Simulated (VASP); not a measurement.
Here is a VASP 6.6.1 calculation.

File INCAR:

```
SYSTEM = Si
PREC     = Accurate       ! precision mode
ENCUT    = 400            ! plane-wave cutoff, eV
EDIFF    = 1E-6           ! SCF threshold, eV
ISMEAR   = -1             ! smearing method
SIGMA    = 0.02           ! smearing width, eV
LREAL    = .FALSE.        ! projectors in reciprocal space
LASPH    = .TRUE.         ! aspherical terms in the spheres
NELM     = 120            ! most SCF steps
ALGO     = Normal         ! electronic algorithm
ISIF     = 2              ! what is computed and relaxed
LWAVE    = .FALSE.        ! write WAVECAR
LCHARG   = .FALSE.        ! write CHGCAR
GGA      = PE             ! functional
NBANDS   = 48             ! bands
GGA_COMPAT= .FALSE.
```

The input KPOINTS:

```
regular mesh
0
G
  2 2 2
  0 0 0
```

File POSCAR:

```
Si
1.0
    0.0000000000      5.4300000000      5.4300000000
    5.4300000000      0.0000000000      5.4300000000
    5.4300000000      5.4300000000      0.0000000000
Si
17
Direct
   -0.0088248416     -0.0079915316      0.0246075041
    0.1215056684      0.1224929088      0.1350695728
    0.0003819446      0.0012556711      0.5074941946
    0.1154686875      0.1161530856      0.6520623342
    0.0166212639      0.4936757892     -0.0041840961
    0.1214856827      0.6207195500      0.1350869616
    0.0003444608      0.4907152506      0.5075216082
    0.1638262125      0.6072524358      0.6215080249
    0.4927647500      0.0175060778     -0.0041566998
    0.6198378149      0.1224061467      0.1351134587
    0.4900768906      0.0010680443      0.5075847857
    0.6064081403      0.1647885876      0.6214757994
    0.4927570270      0.4936652293     -0.0041473919
    0.6494426308      0.6502705817      0.0498084885
    0.5223279090      0.5233118105      0.4308143032
    0.6063761193      0.6071326784      0.6214730783
    0.7875381392      0.7882152842      0.6358685738
```

Potentials or basis: VASP PAW PBE potentials, release 64 (Si).

Command:

```console
$ cat potpaw_PBE.64/Si/POTCAR > POTCAR
$ mpirun -np 1 vasp_std > vasp.out
```

Q: What does it give for the largest force?

A: 0.019 eV/Å.

Q: Estimate the band gap on the k mesh.

A: Zero (bands 34 and 35 overlap by 0.08 eV).

Q: Predict the pressure.

A: 4.3 GPa.

Forces on the atoms (eV/Å):
```
Si   0.002 -0.003 -0.003
Si   0.000  0.007 -0.001
Si  -0.003 -0.005 -0.002
Si  -0.003 -0.001  0.003
Si   0.000  0.001  0.001
Si   0.002  0.008  0.001
Si   0.001 -0.005  0.002
Si  -0.001 -0.003  0.001
Si   0.000 -0.001  0.002
Si   0.003  0.003 -0.002
Si  -0.003 -0.006  0.003
Si  -0.006  0.004 -0.004
Si  -0.002 -0.001  0.000
Si  -0.004 -0.010  0.003
Si   0.010  0.012 -0.010
Si   0.005  0.006  0.007
Si  -0.001 -0.006  0.000
```

Caveat: the k points lie up to 0.50 Å⁻¹ apart.

The PBE single point behind this (17 atoms in its input) took 3 min on one MPI rank of Intel Xeon 8481C. The host was shared with other jobs.
